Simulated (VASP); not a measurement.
# TlSiPt5 (P4/mmm) in VASP: a series of runs, part 2 of 2

VASP 6.6.1. The steps go on from the part before.

**3. Single point, LDA**

INCAR

```
ALGO = Normal ; EDIFF = 1E-6
ENCUT = 520 ; GGA = CA
ISIF = 2 ; ISMEAR = 0
LASPH = True ; LCHARG = False
LREAL = False ; LWAVE = False
NBANDS = 42 ; NELM = 100
PREC = Accurate ; SIGMA = 0.05
```

KPOINTS

```
k-points
0
Gamma
  7 7 4
```

POSCAR

```
TlSiPt5
1.0
    3.9723800000      0.0000000000      0.0000000000
    0.0000000000      3.9723800000      0.0000000000
    0.0000000000      0.0000000000      7.2285390000
Tl Si Pt
1 1 5
Direct
    0.5000000000      0.5000000000      0.0000000000
    0.0000000000      0.0000000000      0.5000000000
    0.0000000000      0.5000000000      0.3017450000
    0.0000000000      0.5000000000      0.6982550000
    0.5000000000      0.0000000000      0.3017450000
    0.5000000000      0.0000000000      0.6982550000
    0.0000000000      0.0000000000      0.0000000000
```

Potentials or basis: VASP PAW LDA potentials, release 64 (Tl_d, Si, Pt).

Started as:

```console
$ cat potpaw_LDA.64/Tl_d/POTCAR potpaw_LDA.64/Si/POTCAR potpaw_LDA.64/Pt/POTCAR > POTCAR
$ mpirun -np 1 vasp_std > vasp.out
```

OUTCAR:

```text
EDIFF = 1E-6
   ENCUT = 520
   GGA = CA
   ISIF = 2
   ISMEAR = 0
   LASPH = True
   LREAL = False
   NELM = 100
   PREC = Accurate

 ion  position               nearest neighbor table
   1  0.500  0.500  0.000-   7 2.81   7 2.81   7 2.81   7 2.81   3 2.95   5 2.95   6 2.95   4 2.95
                             3 2.95   4 2.95   5 2.95   6 2.95
   2  0.000  0.000  0.500-   3 2.45   4 2.45   5 2.45   6 2.45   3 2.45   4 2.45   5 2.45   6 2.45

   3  0.000  0.500  0.302-   2 2.45   2 2.45   5 2.81   5 2.81   5 2.81   5 2.81   4 2.87   7 2.95
                             1 2.95   1 2.95   7 2.95
   4  0.000  0.500  0.698-   2 2.45   2 2.45   6 2.81   6 2.81   6 2.81   6 2.81   3 2.87   7 2.95
                             1 2.95   1 2.95   7 2.95
   5  0.500  0.000  0.302-   2 2.45   2 2.45   3 2.81   3 2.81   3 2.81   3 2.81   6 2.87   7 2.95
                             1 2.95   7 2.95   1 2.95
   6  0.500  0.000  0.698-   2 2.45   2 2.45   4 2.81   4 2.81   4 2.81   4 2.81   5 2.87   7 2.95
                             1 2.95   7 2.95   1 2.95
   7  0.000  0.000  0.000-   1 2.81   1 2.81   1 2.81   1 2.81   6 2.95   3 2.95   3 2.95   4 2.95
                             4 2.95   5 2.95   6 2.95   5 2.95

  LATTYP: Found a simple tetragonal cell.
[... 203 lines left out ...]
      1      -1.6878      2.00000
      2      -1.6396      2.00000
      3      -1.6124      2.00000
      4      -1.4501      2.00000
      5      -1.4501      2.00000
      6      -1.3844      2.00000
[... 1069 lines left out ...]
     41      16.6221      0.00000
     42      17.6055      0.00000

 [... further k-points ...]

------------------------ aborting loop because EDIFF is reached ----------------------------------------

  FORCE on cell =-STRESS in cart. coord.  units (eV):
  Direction    XX          YY          ZZ          XY          YZ          ZX
  --------------------------------------------------------------------------------------
  -------------------------------------------------------------------------------------
  Total       -5.3421029     -5.3421029     -5.2600403      0.0000000      0.0000000      0.0000000
  in kB      -75.0361820    -75.0361820    -73.8835161      0.0000000      0.0000000      0.0000000
  external PRESSURE =     -74.6519600 kB  Pullay stress =       0.0000000 kB

 VOLUME and BASIS-vectors are now :
 -----------------------------------------------------------------------------
  energy-cutoff  :      520.00
  volume of cell :      114.06
      direct lattice vectors                 reciprocal lattice vectors
     3.972380000  0.000000000  0.000000000     0.251738253  0.000000000  0.000000000
     0.000000000  3.972380000  0.000000000     0.000000000  0.251738253  0.000000000
     0.000000000  0.000000000  7.228539000     0.000000000  0.000000000  0.138340542

 POSITION                                       TOTAL-FORCE (eV/Angst)
 -----------------------------------------------------------------------------------
      1.98619      1.98619      0.00000         0.000000      0.000000      0.000000
      0.00000      0.00000      3.61427         0.000000      0.000000      0.000000
      0.00000      1.98619      2.18118         0.000000      0.000000     -0.097015
      0.00000      1.98619      5.04736        -0.000000      0.000000      0.097015
      1.98619      0.00000      2.18118        -0.000000      0.000000     -0.097015
      1.98619      0.00000      5.04736         0.000000     -0.000000      0.097015
      0.00000      0.00000      0.00000         0.000000      0.000000      0.000000
 -----------------------------------------------------------------------------------
    total drift:                                0.000000      0.000000      0.000000

  FREE ENERGIE OF THE ION-ELECTRON SYSTEM (eV)
  ---------------------------------------------------
  free  energy   TOTEN  =       -48.8501205643 eV

  energy  without entropy=      -48.8459104685  energy(sigma->0) =      -48.84801552
```

OSZICAR:

```text
N       E                     dE             d eps       ncg     rms          rms(c)
DAV:   1     0.413763486793E+03    0.41376E+03   -0.33756E+04  2528   0.152E+03
DAV:   2    -0.343960053161E+02   -0.44816E+03   -0.42842E+03  2778   0.342E+02
DAV:   3    -0.510081967116E+02   -0.16612E+02   -0.16056E+02  2882   0.594E+01
DAV:   4    -0.512338884242E+02   -0.22569E+00   -0.22508E+00  2770   0.719E+00
DAV:   5    -0.512372671303E+02   -0.33787E-02   -0.33762E-02  2892   0.900E-01    0.272E+01
DAV:   6    -0.490536845523E+02    0.21836E+01   -0.79925E+00  2736   0.145E+01    0.127E+01
DAV:   7    -0.488861032893E+02    0.16758E+00   -0.43914E-01  2664   0.408E+00    0.638E+00
DAV:   8    -0.488545772991E+02    0.31526E-01   -0.70674E-02  2740   0.154E+00    0.588E-01
DAV:   9    -0.488520483564E+02    0.25289E-02   -0.26800E-02  2782   0.137E+00    0.378E-01
DAV:  10    -0.488501379219E+02    0.19104E-02   -0.63449E-03  2748   0.670E-01    0.141E-01
DAV:  11    -0.488501231483E+02    0.14774E-04   -0.46160E-04  2672   0.113E-01    0.621E-02
DAV:  12    -0.488501220771E+02    0.10713E-05   -0.32041E-05  2804   0.435E-02    0.145E-02
DAV:  13    -0.488501205994E+02    0.14777E-05   -0.55623E-06  2504   0.200E-02    0.267E-03
DAV:  14    -0.488501205643E+02    0.35086E-07   -0.34035E-07  1394   0.297E-03
   1 F= -.48850121E+02 E0= -.48848016E+02  d E =-.421010E-02
```

It took 77 s on 1 thread of Intel Xeon Platinum 8488C (Sapphire Rapids), shared host; peak memory 0.26 GiB.

What came out:

```yaml
Free_energy: -48.8501 eV
Pressure: -7.5 GPa
Largest_force: 0.097 eV/Å
Band_gap_on_the_k_mesh: zero (an odd number of electrons rules out a gap without spin polarisation)
```

Forces on the atoms (eV/Å):
```
Tl   0.000  0.000  0.000
Si   0.000  0.000  0.000
Pt   0.000  0.000 -0.097
Pt   0.000  0.000  0.097
Pt   0.000  0.000 -0.097
Pt   0.000  0.000  0.097
Pt   0.000  0.000  0.000
```

Levels at points of the mesh, in eV from the Fermi level:
```
           k point  band 30  band 31  band 32  band 33  band 34  band 35  band 36  band 37
(0.00, 0.00, 0.00)    -0.80    -0.66     0.32     0.32     0.54     0.59     3.31     3.60
(0.00, 0.00, 0.50)    -0.71     0.03     0.54     0.59     1.56     2.53     2.53     2.91
```

Caveat: the cell stands under tension; spin-orbit coupling is left out, which moves the levels of the heavy elements.
